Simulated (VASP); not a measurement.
# SiGe (P6_3mc) in VASP: single point with HSE06

Aim: the single point of SiGe with HSE06.

All numbers are computed with VASP 6.6.1; they aren't measurements. Logs are shortened: lines on timing, memory, paths and dates and some standing lists are left out, and cuts for length are marked.

## Step 1: The cell of the first run

The structure is hexagonal, space group P6_3mc (No. 186). The conventional cell has a = 3.905 Å, b = 3.905 Å, c = 6.451 Å, α = 90.00°, β = 90.00°, γ = 120.00°. Si (site symmetry 3m) has 4 Ge at 2.40 to 2.41 Å within 3.2 Å. Ge (site symmetry 3m) has 4 Si at 2.40 to 2.41 Å within 3.2 Å.

## Step 2: Single point, HSE06

File POSCAR:

```
SiGe
1.0
    3.9054157625      0.0000000000      0.0000000000
   -1.9527078813      3.3821892627      0.0000000000
    0.0000000000      0.0000000000      6.4505693248
Si Ge
2 2
Direct
    0.6666666667      0.3333333333      0.8745239532
    0.3333333333      0.6666666667      0.3745239532
    0.6666666667      0.3333333333      0.5004750468
    0.3333333333      0.6666666667      0.0004750468
```

File INCAR.step1:

```
PREC = Accurate ; ENCUT = 520
EDIFF = 1E-5 ; ISMEAR = 0
SIGMA = 0.01 ; LREAL = F
LASPH = T ; NELM = 60
ALGO = Normal ; ISIF = 2
LWAVE = T ; LCHARG = F
GGA = PE ; NBANDS = 26
KPAR = 2
```

File INCAR.step2:

```
PREC = Accurate ; ENCUT = 520
EDIFF = 1E-7 ; ISMEAR = 0
SIGMA = 0.01 ; LREAL = F
LASPH = T ; NELM = 60
ALGO = Normal ; ISIF = 2
LWAVE = F ; LCHARG = F
GGA = PE ; LHFCALC = T
HFSCREEN = 0.2079 ; PRECFOCK = Normal
ISTART = 1 ; NBANDS = 26
KPAR = 2
```

File KPOINTS:

```
Automatic mesh
0
Gamma
  6 6 2
```

Potentials or basis: VASP PAW PBE potentials, release 64 (Si, Ge_d).

On the command line:

```sh
> cat potpaw_PBE.64/Si/POTCAR potpaw_PBE.64/Ge_d/POTCAR > POTCAR
> cp INCAR.step1 INCAR
> mpirun -np 2 vasp_std > vasp.out
> cp INCAR.step2 INCAR
> mpirun -np 2 vasp_std > vasp.out
```

OUTCAR:

```text
PREC = Accurate
   ENCUT = 520
   EDIFF = 1E-7
   ISMEAR = 0
   LREAL = F
   LASPH = T
   NELM = 60
   ISIF = 2
   GGA = PE
   LHFCALC = T
   HFSCREEN = 0.2079
   PRECFOCK = Normal
   ISTART = 1

 ion  position               nearest neighbor table
   1  0.667  0.333  0.875-   4 2.40   4 2.40   4 2.40   3 2.41
   2  0.333  0.667  0.375-   3 2.40   3 2.40   3 2.40   4 2.41
   3  0.667  0.333  0.500-   2 2.40   2 2.40   2 2.40   1 2.41
   4  0.333  0.667  0.000-   1 2.40   1 2.40   1 2.40   2 2.41

  LATTYP: Found a hexagonal cell.
 ALAT       =     3.9054157625
 C/A-ratio  =     1.6516984918

  Lattice vectors:

 A1 = (   3.9054157625,   0.0000000000,   0.0000000000)
 A2 = (  -1.9527078813,   3.3821892627,   0.0000000000)
 A3 = (   0.0000000000,   0.0000000000,   6.4505693248)

Analysis of symmetry for initial positions (statically):
=====================================================================
 Subroutine PRICEL returns:
 Original cell was already a primitive cell.

 Routine SETGRP: Setting up the symmetry group for a
 hexagonal supercell.

 Subroutine GETGRP returns: Found 12 space group operations
 (whereof  6 operations were pure point group operations)
 out of a pool of 24 trial point group operations.

The static configuration has the point symmetry C_3v.
 The point group associated with its full space group is C_6v.

Analysis of symmetry for dynamics (positions and initial velocities):
=====================================================================
 Subroutine PRICEL returns:
 Original cell was already a primitive cell.

 Routine SETGRP: Setting up the symmetry group for a
 hexagonal supercell.

 Subroutine GETGRP returns: Found 12 space group operations
 (whereof  6 operations were pure point group operations)
 out of a pool of 24 trial point group operations.

The dynamic configuration has the point symmetry C_3v.
 The point group associated with its full space group is C_6v.

 Subroutine INISYM returns: Found 12 space group operations
 (whereof  6 operations are pure point group operations),
 and found     1 'primitive' translations

----------------------------------------------------------------------------------------

                                     Primitive cell

  volume of cell :      85.2046

  direct lattice vectors                    reciprocal lattice vectors
     3.905415763  0.000000000  0.000000000     0.256054684  0.147833241  0.000000000
    -1.952707881  3.382189263  0.000000000     0.000000000  0.295666482  0.000000000
     0.000000000  0.000000000  6.450569325     0.000000000  0.000000000  0.155025076

  length of vectors
     3.905415763  3.905415763  6.450569325     0.295666482  0.295666482  0.155025076

  position of ions in fractional coordinates (direct lattice)
     0.666666667  0.333333333  0.874523953
     0.333333333  0.666666667  0.374523953
     0.666666667  0.333333333  0.500475047
     0.333333333  0.666666667  0.000475047

  ion indices of the primitive-cell ions
   primitive index   ion index
                 1           1
                 2           2
                 3           3
                 4           4

----------------------------------------------------------------------------------------

 KPOINTS: Automatic mesh

Automatic generation of k-mesh.
 Grid dimensions read from file:
 generate k-points for:    6    6    2

 Generating k-lattice:

  Cartesian coordinates                     Fractional coordinates (reciprocal lattice)
     0.042675781  0.024638873  0.000000000     0.166666667  0.000000000  0.000000000
     0.000000000  0.049277747  0.000000000     0.000000000  0.166666667  0.000000000
     0.000000000  0.000000000  0.077512538     0.000000000  0.000000000  0.500000000

  Length of vectors
     0.049277747  0.049277747  0.077512538

  Shift w.r.t. Gamma in fractional coordinates (k-lattice)
     0.000000000  0.000000000  0.000000000

 Subroutine IBZKPT returns following result:
 ===========================================

 Found     14 irreducible k-points:

 Following reciprocal coordinates:
            Coordinates               Weight
  0.000000  0.000000  0.000000      1.000000
  0.166667 -0.000000  0.000000      6.000000
  0.333333  0.000000  0.000000      6.000000
  0.500000 -0.000000  0.000000      3.000000
  0.166667  0.166667  0.000000      6.000000
  0.333333  0.166667  0.000000     12.000000
  0.333333  0.333333  0.000000      2.000000
  0.000000  0.000000  0.500000      1.000000
  0.166667 -0.000000  0.500000      6.000000
  0.333333  0.000000  0.500000      6.000000
  0.500000 -0.000000  0.500000      3.000000
  0.166667  0.166667  0.500000      6.000000
  0.333333  0.166667  0.500000     12.000000
  0.333333  0.333333  0.500000      2.000000
   k-points           NKPTS =     14   k-points in BZ     NKDIM =     72   number of bands    NBANDS=     26
   number of dos      NEDOS =    301   number of ions     NIONS =      4
   total plane-waves  NPLWV =  43200
   dimension x,y,z NGX =    30 NGY =   30 NGZ =   48
   dimension x,y,z NGXF=    60 NGYF=   60 NGZF=   96
   ions per type =               2   2
   NGX,Y,Z   is equivalent  to a cutoff of  12.77, 12.77, 12.37 a.u.
   NGXF,Y,Z  is equivalent  to a cutoff of  25.54, 25.54, 24.74 a.u.
 SYSTEM =  unknown system
   PREC   = accura    normal or accurate (medium, high low for compatibility)
   ISTART =      1    job   : 0-new  1-cont  2-samecut
   ICHARG =      0    charge: 1-file 2-atom 10-const
   ISPIN  =      1    spin polarized calculation?
   LNONCOLLINEAR =      F non collinear calculations
   LSORBIT =      F    spin-orbit coupling
   LASPH  =      T    aspherical Exc in radial PAW
   ENCUT  =  520.0 eV  38.22 Ry    6.18 a.u.   7.26  7.26 11.99*2*pi/ulx,y,z
   NELM   =     60;   NELMIN=  2; NELMDL=  0     # of ELM steps
   EDIFF  = 0.1E-06   stopping-criterion for ELM
   LREAL  =      F    real-space projection
   EDIFFG = 0.1E-05   stopping-criterion for IOM
   NSW    =      0    number of steps for IOM
   IBRION =     -1    ionic relax: 0-MD 1-quasi-New 2-CG
   NFREE  =      0    steps in history (QN), initial steepest desc. (CG)
   ISIF   =      2    stress and relaxation
   ISYM   =      3    0-nonsym 1-usesym 2-fastsym
   POTIM  = 0.5000    time-step for ionic-motion
   TEBEG  =    0.0;   TEEND  =   0.0 temperature during run
   PSTRESS=    0.0 pullay stress
   NELECT =      36.0000    total number of electrons
   NUPDOWN=      -1.0000    fix difference up-down
   EMIN   =  10.00;   EMAX   =-10.00  energy-range for DOS
   EFERMI =   0.00;   METHOD = LEGACY
   ISMEAR =     0;   SIGMA  =   0.01  broadening in eV -4-tet -1-fermi 0-gaus
   EFERMI_NEDOS =   21; number of points for ismear=-14 and -15
   IALGO  =     38    algorithm
   IMIX   =      1    mixing-type and parameters
     AMIX     =   0.40;   BMIX     =  1.00
     AMIX_MAG =   1.60;   BMIX_MAG =  1.00
  volume/ion in A,a.u.               =      21.30       143.75
  Fermi-wavevector in a.u.,A,eV,Ry     =   1.228442  2.321418 20.532134  1.509069
  Thomas-Fermi vector in A             =   2.363367
   LORBIT       =      0    0 simple, 1 ext, 2 COOP (PROOUT), +10 PAW based schemes
   GGA     = PE    functional components
   LHFCALC =     T    Hartree Fock is set to
   PRECFOCK=normal    Normal, Fast or Accurate (Low or Medium for compatibility)
   ENCUT4O =  -1.0   cutoff for four orbital integrals eV
   NKREDX  =     1    reduce k-point grid by
   NKREDY  =     1    reduce k-point grid by
   NKREDZ  =     1    reduce k-point grid by
   AEXX    =    0.2500 exact exchange contribution
   HFSCREEN=    0.2079 screening length (either q_TF or 0.3 A-1)
   HFSCREENC=   0.2079 screening length for correlation (either q_TF or 0.3 A-1)
   ENCUTFOCK=  -1.0 apply spherical cutoff to Coloumb kernel
   IVDW    =     0    specifies the selected vdW correction
   LEPSILON=     F    determine dielectric tensor
   LRPA    =     F    only Hartree local field effects (RPA)
 non-spin polarized calculation
 Gauss-broadening in eV      SIGMA  =   0.01
  energy-cutoff  :      520.00
  volume of cell :       85.20
 maximum number of plane-waves:      2316
 NGX is ok and might be reduce to    30

 number of electron      35.9999968 magnetization

 Free energy of the ion-electron system (eV)
  ---------------------------------------------------
  ext. energy  EPLUGINS =         0.00000000
  ---------------------------------------------------
  free energy    TOTEN  =       -23.11326570 eV

  energy without entropy =      -23.11326570  energy(sigma->0) =      -23.11326570

 E-fermi :   5.3707     XC(G=0):  -8.0570

 val. band max:        5.2913898763   @ k =   0.0000   0.0000   0.0000
 cond. band min:       6.2737869143   @ k =   0.5000  -0.0000   0.0000
 fundamental gap:      0.9823970380
 Fermi energy:         5.3706920343

 k-point     1 :       0.0000    0.0000    0.0000
  band No.  band energies     occupation
      1     -22.3916      2.00000
      2     -22.3915      2.00000
      3     -22.3857      2.00000
      4     -22.3857      2.00000
      5     -22.3827      2.00000
      6     -22.3827      2.00000
[... 18 lines left out ...]
     25      10.4286      0.00000
     26      12.6919      0.00000

 k-point     2 :       0.1667   -0.0000    0.0000
  band No.  band energies     occupation
      1     -22.3914      2.00000
      2     -22.3903      2.00000
      3     -22.3862      2.00000
      4     -22.3846      2.00000
      5     -22.3824      2.00000
      6     -22.3812      2.00000
[... 18 lines left out ...]
     25      11.4213      0.00000
     26      11.6382      0.00000

 k-point     3 :       0.3333    0.0000    0.0000
  band No.  band energies     occupation
      1     -22.3925      2.00000
      2     -22.3880      2.00000
      3     -22.3871      2.00000
      4     -22.3828      2.00000
      5     -22.3807      2.00000
      6     -22.3785      2.00000
[... 18 lines left out ...]
     25      12.9524      0.00000
     26      13.7607      0.00000

 k-point     4 :       0.5000   -0.0000    0.0000
  band No.  band energies     occupation
      1     -22.3933      2.00000
      2     -22.3881      2.00000
      3     -22.3864      2.00000
      4     -22.3821      2.00000
      5     -22.3796      2.00000
      6     -22.3772      2.00000
[... 18 lines left out ...]
     25      13.1152      0.00000
     26      14.2548      0.00000

 k-point     5 :       0.1667    0.1667    0.0000
  band No.  band energies     occupation
      1     -22.3912      2.00000
      2     -22.3891      2.00000
      3     -22.3862      2.00000
      4     -22.3840      2.00000
      5     -22.3811      2.00000
      6     -22.3794      2.00000
[... 18 lines left out ...]
     25      10.9446      0.00000
     26      13.1345      0.00000

 k-point     6 :       0.3333    0.1667    0.0000
  band No.  band energies     occupation
      1     -22.3915      2.00000
      2     -22.3882      2.00000
      3     -22.3854      2.00000
      4     -22.3829      2.00000
      5     -22.3802      2.00000
      6     -22.3781      2.00000
[... 137 lines left out ...]
 k-point    11 :       0.5000   -0.0000    0.5000
  band No.  band energies     occupation
      1     -22.3920      2.00000
      2     -22.3920      2.00000
      3     -22.3819      2.00000
      4     -22.3819      2.00000
      5     -22.3795      2.00000
      6     -22.3795      2.00000
[... 18 lines left out ...]
     25      14.0232      0.00000
     26      14.0232      0.00000

 k-point    12 :       0.1667    0.1667    0.5000
  band No.  band energies     occupation
      1     -22.3909      2.00000
      2     -22.3909      2.00000
      3     -22.3836      2.00000
      4     -22.3836      2.00000
      5     -22.3811      2.00000
      6     -22.3811      2.00000
[... 18 lines left out ...]
     25      11.8301      0.00000
     26      11.8301      0.00000

 k-point    13 :       0.3333    0.1667    0.5000
  band No.  band energies     occupation
      1     -22.3909      2.00000
      2     -22.3909      2.00000
      3     -22.3822      2.00000
      4     -22.3822      2.00000
      5     -22.3800      2.00000
      6     -22.3800      2.00000
[... 18 lines left out ...]
     25      13.0672      0.00000
     26      13.0672      0.00000

 k-point    14 :       0.3333    0.3333    0.5000
  band No.  band energies     occupation
      1     -22.3900      2.00000
      2     -22.3900      2.00000
      3     -22.3813      2.00000
      4     -22.3813      2.00000
      5     -22.3808      2.00000
      6     -22.3808      2.00000
[... 18 lines left out ...]
     25      12.9505      0.00000
     26      12.9506      0.00000

------------------------ aborting loop because EDIFF is reached ----------------------------------------

  FORCE on cell =-STRESS in cart. coord.  units (eV):
  Direction    XX          YY          ZZ          XY          YZ          ZX
  --------------------------------------------------------------------------------------
  -------------------------------------------------------------------------------------
  Total        0.1066243      0.1066243     -0.1258507     -0.0000000      0.0000000     -0.0000000
  in kB        2.0049505      2.0049505     -2.3664811     -0.0000000      0.0000000     -0.0000000
  external PRESSURE =       0.5478066 kB  Pullay stress =       0.0000000 kB

 VOLUME and BASIS-vectors are now :
 -----------------------------------------------------------------------------
  energy-cutoff  :      520.00
  volume of cell :       85.20
      direct lattice vectors                 reciprocal lattice vectors
     3.905415763  0.000000000  0.000000000     0.256054684  0.147833241  0.000000000
    -1.952707881  3.382189263  0.000000000     0.000000000  0.295666482  0.000000000
     0.000000000  0.000000000  6.450569325     0.000000000  0.000000000  0.155025076

 POSITION                                       TOTAL-FORCE (eV/Angst)
 -----------------------------------------------------------------------------------
      1.95271      1.12740      5.64118         0.000000      0.000000      0.030074
     -0.00000      2.25479      2.41589         0.000000      0.000000      0.030074
      1.95271      1.12740      3.22835        -0.000000      0.000000     -0.030074
     -0.00000      2.25479      0.00306         0.000000     -0.000000     -0.030074
 -----------------------------------------------------------------------------------
    total drift:                               -0.000000     -0.000001      0.000262

  FREE ENERGIE OF THE ION-ELECTRON SYSTEM (eV)
  ---------------------------------------------------
  free  energy   TOTEN  =       -23.1132656954 eV

  energy  without entropy=      -23.1132656954  energy(sigma->0) =      -23.11326570
```

It took 1.6 h on 2 MPI ranks of AMD EPYC 7R43 (Zen 3), shared host; peak memory 0.3 GiB.

What came out:

- Free energy: -23.1133 eV
- Pressure: 0.1 GPa
- Largest force: 0.030 eV/Å
- Band gap on the k mesh: 0.98 eV (least direct gap 1.10 eV)

Forces in eV/Å, atoms in the order of the input:
```
Si   0.000  0.000  0.030
Si   0.000  0.000  0.030
Ge   0.000  0.000 -0.030
Ge   0.000  0.000 -0.030
```

Stress tensor (GPa, compression positive):
```
 0.20  0.00  0.00
 0.00  0.20  0.00
 0.00  0.00 -0.24
```

Caveat: the k points lie up to 0.49 Å⁻¹ apart; the PAW data sets were made with another functional, which shifts forces and pressure a little.
